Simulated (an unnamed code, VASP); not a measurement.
## One calculation of GeC2N4, two programs

Contents of INCAR:

```
PREC     = Accurate       # precision mode
ENCUT    = 520            # plane-wave cutoff, eV
EDIFF    = 1E-7           # SCF threshold, eV
ISMEAR   = -1             # smearing method
SIGMA    = 0.02           # smearing width, eV
LREAL    = False          # projectors in reciprocal space
LASPH    = True           # aspherical terms in the spheres
NELM     = 80             # most SCF steps
ALGO     = Normal         # electronic algorithm
ISIF     = 2              # what is computed and relaxed
LWAVE    = False          # write WAVECAR
LCHARG   = False          # write CHGCAR
GGA      = PE             # functional
NBANDS   = 55             # bands
```

Contents of KPOINTS:

```
regular mesh
0
Gamma
  4 10 4
```

POSCAR

```
GeC2N4
1.0
    6.9304172028      0.0000000000      0.0141844046
    0.0000000000      2.6412320661      0.0000000000
   -3.4529912574      0.0000000000      6.1349127157
Ge C N
2 4 8
Direct
    0.3922334427      0.2500000000      0.1715070738
    0.6077665573      0.7500000000      0.8284929262
    0.1622321865      0.7500000000      0.7522263405
    0.2077115587      0.7500000000      0.4218875818
    0.7922884413      0.2500000000      0.5781124182
    0.8377678135      0.2500000000      0.2477736595
    0.6953221178      0.2500000000      0.3427303037
    0.3046778822      0.7500000000      0.6572696963
    0.2831196248      0.2500000000      0.3604300740
    0.2956423825      0.7500000000     -0.0163158724
    0.9734601688      0.7500000000      0.3116467642
    0.0265398312      0.2500000000      0.6883532358
    0.7168803752      0.7500000000      0.6395699260
    0.7043576175      0.2500000000      1.0163158724
```

Input for the unnamed code:

```yaml
crystal:
  lattice:
    - [6.9304172028, 0.0, 0.0141844046]
    - [0.0, 2.6412320661, 0.0]
    - [-3.4529912574, 0.0, 6.1349127157]
  atoms:
    - { symbol: Ge, position: [0.3922334427, 0.25, 0.1715070738] }
    - { symbol: C, position: [0.1622321865, 0.75, 0.7522263405] }
    - { symbol: C, position: [0.2077115587, 0.75, 0.4218875818] }
    - { symbol: C, position: [0.7922884413, 0.25, 0.5781124182] }
    - { symbol: C, position: [0.8377678135, 0.25, 0.2477736595] }
    - { symbol: Ge, position: [0.6077665573, 0.75, 0.8284929262] }
    - { symbol: "N", position: [0.6953221178, 0.25, 0.3427303037] }
    - { symbol: "N", position: [0.3046778822, 0.75, 0.6572696963] }
    - { symbol: "N", position: [0.2831196248, 0.25, 0.360430074] }
    - { symbol: "N", position: [0.2956423825, 0.75, -0.0163158724] }
    - { symbol: "N", position: [0.9734601688, 0.75, 0.3116467642] }
    - { symbol: "N", position: [0.0265398312, 0.25, 0.6883532358] }
    - { symbol: "N", position: [0.7168803752, 0.75, 0.639569926] }
    - { symbol: "N", position: [0.7043576175, 0.25, 1.0163158724] }
kpoints:
  mp_grid: { grid: [4, 10, 4] }
  band_path:
    path:
      - [0.0, 0.0, 0.0]
      - [0.0, 0.5, 0.0]
      - [-2.214179027411e-20, 0.5, 0.5]
      - [-2.214179027411e-20, 0.0, 0.5]
      - [0.0, 0.0, 0.0]
      - [-0.5, 0.0, 0.5]
      - [-0.5, 0.5, 0.5]
      - [0.0, 0.5, 0.0]
      - [-0.5, 0.5, 2.769961707627e-17]
      - [-0.5, 0.0, 2.769961707627e-17]
      - [0.0, 0.0, 0.0]
    npoints: 10
hamiltonian:
  xc: pbe
scf:
  occupations: { method: fermi_dirac, width: 0.02 }
  n_extra_bands: 7
output:
  forces: true
  stress: true
  eigenvalues: true
```

Alike in both runs: task single point; functional PBE; k mesh 4 × 10 × 4; occupations fermi-dirac, width 0.02 eV; no spin polarisation.

|  | VASP | unnamed code |
| --- | --- | --- |
| version | VASP 6.6.1 | unnamed code |
| potentials or method | VASP PAW PBE potentials, release 64 (Ge_d, C, N) | plane waves, PAW |
| plane-wave cutoff (eV) | 520 | 420 |
| valence electrons in the cell | 84 | 84 |

The unnamed code gave:

```
gap on the k mesh at the Fermi level (eV) : 2.18
pressure (GPa)                            : 6.3
rms of the force components (eV/Å)        : 0.145
```

Task: Estimate VASP's values.

Result: gap on the k mesh at the Fermi level (eV): 2.18; pressure (GPa): 6.1; rms of the force components (eV/Å): 0.111.

Time and hardware:

- unnamed code: 3.7 s of wall time on 1 NVIDIA H100 GPU, with 2 threads of an AMD EPYC 7R13 (Zen 3).

Each time is that of a single run on a host shared with other jobs, which can slow it. A run may also have computed things that aren't shown. The unnamed code was a development build. These times show the scale of the cost.
